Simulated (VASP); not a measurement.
Input of a VASP 6.6.1 run:

Contents of POSCAR:

```
V
1.0
   -1.4750000000      1.4750000000      1.4750000000
    1.4750000000     -1.4750000000      1.4750000000
    1.4750000000      1.4750000000     -1.4750000000
V
1
Direct
    0.0000000000      0.0000000000      0.0000000000
```

The input INCAR.step1:

```
SYSTEM = V
PREC = Accurate
ENCUT = 550
ISMEAR = 0
SIGMA = 0.1
LREAL = .FALSE.
LASPH = .TRUE.
NELM = 120
NBANDS = 12
GGA = PE
ALGO = Normal
EDIFF = 1E-5
LWAVE = .TRUE.
LCHARG = .FALSE.
GGA_COMPAT = .FALSE.
```

The input INCAR.step2:

```
SYSTEM = V
PREC = Accurate
ENCUT = 550
EDIFF = 1E-6
ISMEAR = 0
SIGMA = 0.1
LREAL = .FALSE.
LASPH = .TRUE.
NELM = 120
ALGO = Normal
ISIF = 2
LWAVE = .FALSE.
LCHARG = .FALSE.
METAGGA = R2SCAN
LMIXTAU = .TRUE.
LUSE_VDW = .TRUE.
IVDW_NL = 2
BPARAM = 11.95
CPARAM = 0.0093
NBANDS = 12
ISTART = 1
GGA_COMPAT = .FALSE.
```

Contents of KPOINTS:

```
Automatic mesh
0
G
  8 8 8
  0 0 0
```

Potentials or basis: VASP PAW PBE potentials, release 64 (V_sv).

Launch:

```bash
$ cat potpaw_PBE.64/V_sv/POTCAR > POTCAR
$ cp INCAR.step1 INCAR
$ mpirun -np 1 vasp_std > vasp.out
$ cp INCAR.step2 INCAR
$ mpirun -np 1 vasp_std > vasp.out
```

What does it give for the band gap on the k mesh?

Zero (an odd number of electrons rules out a gap without spin polarisation).

What does it give for the pressure?

4.4 GPa.

Caveat: the k points lie up to 0.38 Å⁻¹ apart, too coarse for converged energies and pressures of a metal; the PAW data sets were made with another functional, which shifts forces and pressure a little.

The VASP run behind this took 39 s of wall time on one MPI rank of Intel Xeon 8481C. The host was shared, so the time is rough.
